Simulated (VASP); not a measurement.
# PbSe (Fm-3m) in VASP: elastic constants with r2SCAN

Aim: the elastic constants of PbSe with r2SCAN.

Program: VASP 6.6.1. These are calculated values, not measurements. Logs are shortened: lines on timing, memory, paths and dates and some standing lists are left out, and cuts for length are marked.

## Step 1: The cell of the first run

It takes space group Fm-3m (No. 225, cubic). Conventional cell: a = 6.041 Å, b = 6.041 Å, c = 6.041 Å, α = 90.00°, β = 90.00°, γ = 90.00°. Within 4.0 Å of Pb (site symmetry m-3m) lie 6 Se at 3.02 Å. Within 4.0 Å of Se (site symmetry m-3m) lie 6 Pb at 3.02 Å.

## Step 2: Elastic constants, r2SCAN

File INCAR:

```
  PREC = Accurate
  ENCUT = 600
  EDIFF = 1E-8
  ISMEAR = 0
  SIGMA = 0.01
  LREAL = False
  LASPH = True
  NELM = 80
  ALGO = Normal
  ISIF = 3
  LWAVE = False
  LCHARG = False
  METAGGA = R2SCAN
  LMIXTAU = True
  NBANDS = 17
  IBRION = 6
  NFREE = 2
  POTIM = 0.015
  NSW = 1
```

File KPOINTS:

```
regular mesh
0
Gamma
  6 6 6
```

File POSCAR:

```
PbSe
1.0
    0.0000000000      3.0203952739      3.0203952739
    3.0203952739      0.0000000000      3.0203952739
    3.0203952739      3.0203952739      0.0000000000
Pb Se
1 1
Direct
    0.0000000000      0.0000000000      0.0000000000
    0.5000000000      0.5000000000      0.5000000000
```

Potentials or basis: VASP PAW PBE potentials, release 64 (Pb_d, Se).

The run is started by

```
> cat potpaw_PBE.64/Pb_d/POTCAR potpaw_PBE.64/Se/POTCAR > POTCAR
> mpirun -np 1 vasp_std > vasp.out
```

OUTCAR:

```text
PREC = Accurate
   ENCUT = 600
   EDIFF = 1E-8
   ISMEAR = 0
   LREAL = False
   LASPH = True
   NELM = 80
   ISIF = 3
   METAGGA = R2SCAN
   IBRION = 6
   NFREE = 2
   POTIM = 0.015
   NSW = 1

 ion  position               nearest neighbor table
   1  0.000  0.000  0.000-   2 3.02   2 3.02   2 3.02   2 3.02   2 3.02   2 3.02
   2  0.500  0.500  0.500-   1 3.02   1 3.02   1 3.02   1 3.02   1 3.02   1 3.02

  LATTYP: Found a face centered cubic cell.
 ALAT       =     6.0407905478

  Lattice vectors:

 A1 = (   0.0000000000,   3.0203952739,   3.0203952739)
 A2 = (   3.0203952739,   0.0000000000,   3.0203952739)
 A3 = (   3.0203952739,   3.0203952739,   0.0000000000)

Analysis of symmetry for initial positions (statically):
=====================================================================
 Subroutine PRICEL returns:
 Original cell was already a primitive cell.

 Routine SETGRP: Setting up the symmetry group for a
 face centered cubic supercell.

 Subroutine GETGRP returns: Found 48 space group operations
 (whereof 48 operations were pure point group operations)
 out of a pool of 48 trial point group operations.

The static configuration has the point symmetry O_h .

Analysis of symmetry for dynamics (positions and initial velocities):
=====================================================================
 Subroutine PRICEL returns:
 Original cell was already a primitive cell.

 Routine SETGRP: Setting up the symmetry group for a
 face centered cubic supercell.

 Subroutine GETGRP returns: Found 48 space group operations
 (whereof 48 operations were pure point group operations)
 out of a pool of 48 trial point group operations.

The dynamic configuration has the point symmetry O_h .

 Subroutine INISYM returns: Found 48 space group operations
 (whereof 48 operations are pure point group operations),
 and found     1 'primitive' translations

----------------------------------------------------------------------------------------

                                     Primitive cell

  volume of cell :      55.1088

  direct lattice vectors                    reciprocal lattice vectors
     0.000000000  3.020395274  3.020395274    -0.165541247  0.165541247  0.165541247
     3.020395274  0.000000000  3.020395274     0.165541247 -0.165541247  0.165541247
     3.020395274  3.020395274  0.000000000     0.165541247  0.165541247 -0.165541247

  length of vectors
     4.271483960  4.271483960  4.271483960     0.286725851  0.286725851  0.286725851

  position of ions in fractional coordinates (direct lattice)
     0.000000000  0.000000000  0.000000000
     0.500000000  0.500000000  0.500000000

  ion indices of the primitive-cell ions
   primitive index   ion index
                 1           1
                 2           2

----------------------------------------------------------------------------------------

 KPOINTS: regular mesh

Automatic generation of k-mesh.
 Grid dimensions read from file:
 generate k-points for:    6    6    6

 Generating k-lattice:

  Cartesian coordinates                     Fractional coordinates (reciprocal lattice)
    -0.027590208  0.027590208  0.027590208     0.166666667  0.000000000  0.000000000
     0.027590208 -0.027590208  0.027590208     0.000000000  0.166666667  0.000000000
     0.027590208  0.027590208 -0.027590208     0.000000000  0.000000000  0.166666667

[... 94 lines left out ...]
  ---------------------------------------------------
  free energy    TOTEN  =       -71.89588401 eV

  energy without entropy =      -71.89588401  energy(sigma->0) =      -71.89588401

------------------------ aborting loop because EDIFF is reached ----------------------------------------

  FORCE on cell =-STRESS in cart. coord.  units (eV):
  Direction    XX          YY          ZZ          XY          YZ          ZX
  --------------------------------------------------------------------------------------
  -------------------------------------------------------------------------------------
  Total        1.3870748      1.3870748      1.3870748      0.0000000     -0.0000000      0.0000000
  in kB       40.3263700     40.3263700     40.3263700      0.0000000     -0.0000000      0.0000000
  external PRESSURE =      40.3263700 kB  Pullay stress =       0.0000000 kB
[... 89 lines left out ...]
  FREE ENERGIE OF THE ION-ELECTRON SYSTEM (eV)
  ---------------------------------------------------
  free  energy   TOTEN  =       -71.8679353214 eV

  energy  without entropy=      -71.8679353214  energy(sigma->0) =      -71.86793532

[... ionic steps 4 to 14 ...]

--------------------------------------- Ionic step       15  -------------------------------------------

 number of electron      19.9999999 magnetization

------------------------ aborting loop because EDIFF is reached ----------------------------------------
[... 67 lines left out ...]
--------------------------------------- Ionic step       17  -------------------------------------------

 number of electron      19.9999998 magnetization

 Free energy of the ion-electron system (eV)
  ---------------------------------------------------
  ext. energy  EPLUGINS =         0.00000000
  ---------------------------------------------------
  free energy    TOTEN  =       -71.89580665 eV

  energy without entropy =      -71.89580665  energy(sigma->0) =      -71.89580665

 E-fermi :   5.5909     XC(G=0): -10.2681

 val. band max:        5.4769040393   @ k =   0.5000   0.0000   0.0000
 cond. band min:       5.9127480780   @ k =   0.5000   0.0000   0.0000
 fundamental gap:      0.4358440387
 Fermi energy:         5.5909337156

 k-point     1 :       0.0000    0.0000    0.0000
  band No.  band energies     occupation
      1     -12.1105      2.00000
      2     -12.1104      2.00000
      3     -12.1104      2.00000
      4     -12.1101      2.00000
      5     -12.1101      2.00000
      6      -9.0888      2.00000
[... 457 lines left out ...]
      4     -12.0818      2.00000
      5     -12.0702      2.00000
      6      -7.5244      2.00000
[... 9 lines left out ...]
     16      15.5253      0.00000
     17      17.7512      0.00000

 [... further k-points ...]

------------------------ aborting loop because EDIFF is reached ----------------------------------------

  FORCE on cell =-STRESS in cart. coord.  units (eV):
  Direction    XX          YY          ZZ          XY          YZ          ZX
  --------------------------------------------------------------------------------------
  -------------------------------------------------------------------------------------
  Total        1.3908625      1.3868663      1.3868663      0.0000000      0.0000000      0.0000000
  in kB       40.4364901     40.3203084     40.3203084      0.0000000      0.0000000      0.0000000
  external PRESSURE =      40.3590356 kB  Pullay stress =       0.0000000 kB
[... 17 lines left out ...]
  FREE ENERGIE OF THE ION-ELECTRON SYSTEM (eV)
  ---------------------------------------------------
  free  energy   TOTEN  =       -71.8958066533 eV

  energy  without entropy=      -71.8958066533  energy(sigma->0) =      -71.89580665

 INTERNAL STRAIN TENSORS FROM STRAINED CELLS
 ============================================

 INTERNAL STRAIN TENSOR FOR ION    1 for displacements in x,y,z  (eV/Angst):
          X           Y           Z          XY          YZ          ZX
  --------------------------------------------------------------------------------
  x     0.00000     0.00000     0.00000     0.00000     0.00000    -0.00000
  y     0.00000     0.00000    -0.00000     0.00000     0.00000    -0.00000
  z    -0.00000    -0.00000    -0.00000    -0.00000     0.00000     0.00000

 INTERNAL STRAIN TENSORS FROM DISPLACED ATOMS
 ============================================

 INTERNAL STRAIN TENSOR FOR ION    1 for displacements in x,y,z  (eV/Angst):
          X           Y           Z          XY          YZ          ZX
  --------------------------------------------------------------------------------
  x     0.00000     0.00000     0.00000     0.00000     0.00000     0.00000
  y     0.00000     0.00000     0.00000     0.00000     0.00000     0.00000
  z     0.00000     0.00000     0.00000     0.00000     0.00000     0.00000

 INTERNAL STRAIN TENSOR FOR ION    2 for displacements in x,y,z  (eV/Angst):
          X           Y           Z          XY          YZ          ZX
  --------------------------------------------------------------------------------
  x     0.00000     0.00000     0.00000     0.00000     0.00000     0.00000
  y     0.00000     0.00000     0.00000     0.00000     0.00000     0.00000
  z     0.00000     0.00000     0.00000     0.00000     0.00000     0.00000

 Eigenvectors and eigenvalues of the dynamical matrix
 ----------------------------------------------------

   1 f  =    1.718050 THz    10.794825 2PiTHz   57.307974 cm-1     7.105280 meV
             X         Y         Z           dx          dy          dz
      0.000000  0.000000  0.000000     0.523730   -0.000000   -0.000000
      3.020395  3.020395  3.020395    -0.851884   -0.000000   -0.000000
[... 21 lines left out ...]
   6 f/i=    0.003148 THz     0.019780 2PiTHz    0.105009 cm-1     0.013020 meV
             X         Y         Z           dx          dy          dz
      0.000000  0.000000  0.000000    -0.036580   -0.850543   -0.030750
      3.020395  3.020395  3.020395    -0.022489   -0.522905   -0.018905

--------------------------------------------------------------------------------------------------------

 ELASTIC MODULI CONTR FROM IONIC RELAXATION (kBar)
 Direction    XX          YY          ZZ          XY          YZ          ZX
 --------------------------------------------------------------------------------
 XX           0.0000      0.0000      0.0000      0.0000      0.0000      0.0000
 YY           0.0000      0.0000      0.0000      0.0000      0.0000      0.0000
 ZZ           0.0000      0.0000      0.0000      0.0000      0.0000      0.0000
 XY           0.0000      0.0000      0.0000      0.0000      0.0000      0.0000
 YZ           0.0000      0.0000      0.0000      0.0000      0.0000      0.0000
 ZX           0.0000      0.0000      0.0000      0.0000      0.0000      0.0000
 --------------------------------------------------------------------------------

 TOTAL ELASTIC MODULI (kBar)
 Direction    XX          YY          ZZ          XY          YZ          ZX
 --------------------------------------------------------------------------------
 XX        1706.4452    120.2576    120.2576     -0.0000      0.0000     -0.0000
 YY         120.2576   1706.4452    120.2576      0.0000     -0.0000     -0.0000
 ZZ         120.2576    120.2576   1706.4452     -0.0000      0.0000     -0.0000
 XY          -0.0000      0.0000     -0.0000    177.4450     -0.0000      0.0000
 YZ           0.0000     -0.0000      0.0000     -0.0000    177.4450      0.0000
 ZX          -0.0000     -0.0000     -0.0000      0.0000      0.0000    177.4450
 --------------------------------------------------------------------------------
```

It took 68 min on 1 thread of Oxide Virtual Turin-like, shared host; peak memory 0.31 GiB.

What came out:

```yaml
Elastic_constants_C11_C12_C44: 175, 16, 18 GPa
Voigt_bulk_modulus: 69 GPa
Highest_phonon_frequency_at_Γ_LO-TO_splitting_left_out: 57 cm⁻¹
```

Phonon frequencies in cm⁻¹ (negative: imaginary):
```csv
q point,frequencies
"(0.000, 0.000, 0.000)",0 0 0 57 57 57
```

Elastic tensor in Voigt notation (GPa, in the Cartesian axes of the cell as first typed):
```
175  16  16   0   0   0
 16 175  16   0   0   0
 16  16 175   0   0   0
  0   0   0  18   0   0
  0   0   0   0  18   0
  0   0   0   0   0  18
```

Clamped-ion elastic tensor (GPa):
```
175  16  16   0   0   0
 16 175  16   0   0   0
 16  16 175   0   0   0
  0   0   0  18   0   0
  0   0   0   0  18   0
  0   0   0   0   0  18
```

Pressure term: the cell is under a pressure of 4.0 GPa, the mean of the first three numbers on OUTCAR's first "in kB" line. VASP's IBRION = 6 tables leave the pressure out of the nine constants of the upper-left block (C11, C12, …, C33). This is a convention, and it matters only for a stressed cell: the moduli and the test of stability need the slopes of stress against strain, which include it. So 4.0 GPa was added to those nine, and the others, such as C44, are unchanged. That makes C11 175 GPa in place of 171, and the Voigt bulk modulus 69 GPa in place of 65. The table in the OUTCAR excerpt is as VASP printed it.

Caveat: the cell is under stress, which shifts elastic constants; the PAW data sets were made with another functional, which shifts forces and pressure a little; spin-orbit coupling is left out, which moves the levels of the heavy elements.
